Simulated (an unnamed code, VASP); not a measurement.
## Sb: VASP beside the unnamed code

INCAR

```
  PREC = Accurate
  ENCUT = 520
  EDIFF = 1E-8
  ISMEAR = -1
  SIGMA = 0.03
  LREAL = False
  LASPH = True
  NELM = 60
  ALGO = Normal
  ISIF = 2
  LWAVE = False
  LCHARG = False
  GGA = CA
  LEFG = True
  NBANDS = 12
```

File KPOINTS:

```
regular mesh
0
Gamma
  12 12 12
```

File POSCAR:

```
Sb
1.0
    2.1290943287      1.2292331838      3.7440000000
   -2.1290943287      1.2292331838      3.7440000000
    0.0000000000     -2.4584663675      3.7440000000
Sb
2
Direct
    0.2336400000      0.2336400000      0.2336400000
    0.7663600000      0.7663600000      0.7663600000
```

Input for the unnamed code:

```yaml
crystal:
  lattice:
    - [2.1290943287, 1.2292331838, 3.744]
    - [-2.1290943287, 1.2292331838, 3.744]
    - [0.0, -2.4584663675, 3.744]
  atoms:
    - { symbol: Sb, position: [0.23364, 0.23364, 0.23364] }
    - { symbol: Sb, position: [0.76636, 0.76636, 0.76636] }
kpoints:
  mp_grid: { grid: [12, 12, 12] }
scf:
  occupations: { method: fermi_dirac, width: 0.03 }
hamiltonian:
  xc: lda
  pseudopotentials: { kind: all_electron, datasets: crystal }
output:
  forces: true
  stress: true
  eigenvalues: true
  efg: { contact_densities: true }
```

Change from the starting cell: equal xx and yy strain of -1 %, crystal datasets.

Alike in both runs: task electric field gradients; functional LDA; k mesh 12 × 12 × 12; occupations fermi-dirac, width 0.03 eV; no spin polarisation.

|  | VASP | unnamed code |
| --- | --- | --- |
| version | VASP 6.6.1 | unnamed code |
| potentials or method | VASP PAW LDA potentials, release 64 (Sb), cutoff 520 eV | all-electron PAW with datasets made for the crystal, scalar-relativistic |

```csv
,VASP,unnamed code,unnamed code less VASP
pressure (GPa),0.8,0.5,-0.30
"traceless stress, the component that is largest in VASP (GPa)",-0.80,-0.73,+0.075
rms of the force components (eV/Å),0.134,0.091,-0.0437
size of Vzz on the site where it differs most (V/Å²),39.8,43.8,+4.01
```

LDA's correlation is that of Perdew and Zunger in VASP and of Perdew and Wang (1992) in the unnamed code. Atom by atom the forces differ by 0.044 eV/Å (rms over components). The unnamed code ran all-electron here, and VASP with PAW potentials.

Spin-orbit coupling is off throughout.

Time and hardware:

- unnamed code: 11 s of wall time on 1 thread of an Arm Neoverse V1, started by `dft run input.yaml --threads 1 --pin off --max-ram 3072MiB --backend cpu --events-out ev --progress --plain --runs-dir out`.

Each run was timed once on a shared host, so it is rough. A time includes anything else that the run computed. The unnamed code was a development build.
